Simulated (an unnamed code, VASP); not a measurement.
# Two plane-wave programs on TeP2

Contents of INCAR:

```
SYSTEM = TeP2
ALGO = Normal
EDIFF = 1E-7
ENCUT = 520
GGA = PE
ISIF = 2
ISMEAR = 0
LASPH = .TRUE.
LCHARG = .FALSE.
LREAL = .FALSE.
LWAVE = .FALSE.
NBANDS = 25
NELM = 100
PREC = Accurate
SIGMA = 0.1
```

Contents of KPOINTS:

```
k-points
0
G
  4 4 2
  0 0 0
```

File POSCAR:

```
TeP2
1.0
    4.3992455684      0.0000000000      0.0000000000
    0.0526369709      5.0988003739      0.0000000000
    0.0675933464      0.0279147824      8.3061052491
Te P
2 4
Direct
    0.2710398726      0.9999544599      0.4931721059
    0.2301523597      0.0009605782      0.9938426807
    0.5453105107      0.2975943572      0.1687206704
    0.9568432557      0.3032757017      0.6709853330
    0.5427088105      0.6962991163      0.1698814928
    0.9539451908      0.7019157869      0.6700643840
```

Input for the unnamed code:

```yaml
crystal:
  lattice:
    - [4.3992455684, 0.0, 0.0]
    - [0.0526369709, 5.0988003739, 0.0]
    - [0.0675933464, 0.0279147824, 8.3061052491]
  atoms:
    - { symbol: Te, position: [0.2710398726, 0.9999544599, 0.4931721059] }
    - { symbol: Te, position: [0.2301523597, 0.0009605782, 0.9938426807] }
    - { symbol: P, position: [0.5453105107, 0.2975943572, 0.1687206704] }
    - { symbol: P, position: [0.9568432557, 0.3032757017, 0.670985333] }
    - { symbol: P, position: [0.5427088105, 0.6962991163, 0.1698814928] }
    - { symbol: P, position: [0.9539451908, 0.7019157869, 0.670064384] }
basis:
  ecutwfc: 420
kpoints:
  mp_grid: { grid: [4, 4, 2] }
hamiltonian:
  xc: pbe
scf:
  occupations: { method: gaussian, width: 0.1 }
  lower_state_search: "off"
output:
  forces: true
  stress: true
  eigenvalues: true
```

Change from the starting cell: the structure that the rattled cell fell into.

Alike in both runs: task single point; functional PBE; k mesh 4 × 4 × 2; occupations gaussian, width 0.1 eV; no spin polarisation.

|  | VASP | unnamed code |
| --- | --- | --- |
| version | VASP 6.6.1 | unnamed code |
| potentials or method | VASP PAW PBE potentials, release 64 (Te, P), cutoff 520 eV | scalar-relativistic, plane waves, PAW |
| valence electrons in the cell | 32 | 52 |

VASP gave:

* gap on the k mesh at the Fermi level (eV): 0.13
* least direct gap on the mesh (eV): 0.59
* pressure (GPa): 0.1
* traceless stress, the component that is largest in VASP (GPa): 0.39
* rms of the force components (eV/Å): 0.022

Estimate the unnamed code's values.

gap on the k mesh at the Fermi level (eV): 0.13; least direct gap on the mesh (eV): 0.59; pressure (GPa): 0.2; traceless stress, the component that is largest in VASP (GPa): 0.32; rms of the force components (eV/Å): 0.012.

Atom by atom the forces differ by 0.026 eV/Å (rms over components). VASP's potentials hold 32 valence electrons a cell and the unnamed code's 52, so a difference there can come from the potentials and not from the codes.

Spin-orbit coupling is off throughout.

Time and hardware:

|  | unnamed code | VASP |
| --- | --- | --- |
| wall time | 11 s | not given |
| run on | 1 thread | 1 core |
| processor | Arm Neoverse V1 | Intel Xeon 6975P-C |
| launch command | `dft run input.yaml --threads 1 --pin off --max-ram 2048MiB --backend cpu --events-out ev --progress --plain --runs-dir out` | `mpirun -np 1 vasp_std > vasp.out` |

Each time is that of a single run on a host shared with other jobs, which can slow it. A run may also have computed things that aren't shown. The unnamed code was a development build.
